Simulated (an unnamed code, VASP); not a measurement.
# Two plane-wave programs on Ba2IrBrO2

Contents of INCAR:

```
SYSTEM = Ba2IrBrO2
PREC = Accurate ; ENCUT = 700
EDIFF = 1E-6 ; ISMEAR = 0
SIGMA = 0.0226 ; LREAL = .FALSE.
LASPH = .TRUE. ; NELM = 120
ALGO = Normal ; ISIF = 2
LWAVE = .FALSE. ; LCHARG = .FALSE.
GGA = PE ; NBANDS = 37
GGA_COMPAT = .FALSE.
```

Contents of KPOINTS:

```
regular mesh
0
G
  9 9 9
  0 0 0
```

The input POSCAR:

```
Ba2IrBrO2
1.0
    4.2548650000      0.0000000000      0.0000000000
   -2.1274330000      3.6848260000      0.0000000000
   -2.1274330000      1.2282750000      9.7457980000
Ba Ir Br O
2 1 1 2
Direct
    0.7475000000      0.2525000000      0.2425000000
    0.2525000000      0.7475000000      0.7575000000
    0.5000000000      0.5000000000      0.5000000000
    0.0000000000      0.0000000000      0.0000000000
    0.4390000000      0.5610000000      0.3170000000
    0.5610000000      0.4390000000      0.6830000000
```

Input for the unnamed code:

```yaml
crystal:
  lattice:
    - [4.254865, 0.0, 0.0]
    - [-2.127433, 3.684826, 0.0]
    - [-2.127433, 1.228275, 9.745798]
  atoms:
    - { symbol: Ba, position: [0.7475, 0.2525, 0.2425] }
    - { symbol: Ba, position: [0.2525, 0.7475, 0.7575] }
    - { symbol: Ir, position: [0.5, 0.5, 0.5] }
    - { symbol: Br, position: [0.0, 0.0, 0.0] }
    - { symbol: O, position: [0.439, 0.561, 0.317] }
    - { symbol: O, position: [0.561, 0.439, 0.683] }
  symmetry: { tolerance: 0.0003 }
kpoints:
  mp_grid: { grid: [9, 9, 9], shift: [0, 0, 0] }
  band_path:
    path:
      - [0.0, 0.0, 0.0]
      - [0.0, 0.0, 0.5]
      - [0.64548819, -0.32274409, 0.17725591]
      - [0.67725591, -0.35451181, -0.17725591]
      - [0.5, 0.0, 0.0]
      - [0.0, 0.0, 0.0]
      - [0.67725591, -0.33862795, -0.33862795]
      - [0.66137205, -0.33862795, 0.0]
      - [0.5, -0.5, 0.0]
      - [0.0, 0.0, 0.0]
    npoints: 6
magnetization:
  spin_polarized: false
scf:
  occupations: { method: gaussian, width: 0.0226 }
  lower_state_search: "off"
  max_iter: 200
hamiltonian:
  pseudopotentials: { kind: paw }
  xc: pbe
basis:
  ecutwfc: 420
  fft_grid_basis: typed
output:
  forces: true
  stress: true
  eigenvalues: true
  bader: true
  populations: true
  elf: true
  write_potential: true
  volumetric_format: npy
  dos:
    e_range: [-12, 8]
    de: 0.05
    projected: { site_lists: { Ba: [Ba], Br: [Br], Ir: [Ir], O: [O] } }
checkpoint:
  read: saved_state
```

Alike in both runs: task single point; functional PBE; k mesh 9 × 9 × 9; occupations gaussian, width 0.0226 eV; no spin polarisation.

|  | VASP | unnamed code |
| --- | --- | --- |
| version | VASP 6.6.1 | unnamed code |
| potentials or method | VASP PAW PBE potentials, release 64 (Ba_sv, Ir_sv_GW, Br, O) | PAW plane waves |
| plane-wave cutoff (eV) | 700 | 420 |
| valence electrons in the cell | 56 | 56 |

VASP gave:

* pressure (GPa): 8.0
* traceless stress, the component that is largest in VASP (GPa): 5.69
* rms of the force components (eV/Å): 1.255

Problem. Which values does the unnamed code return?

Solution. Pressure (GPa): 7.1; traceless stress, the component that is largest in VASP (GPa): 5.97; rms of the force components (eV/Å): 1.282.

Atom by atom the forces differ by 0.041 eV/Å (rms over components). The unnamed code's warnings: structure snapped to symmetry.

Spin-orbit coupling is off throughout.
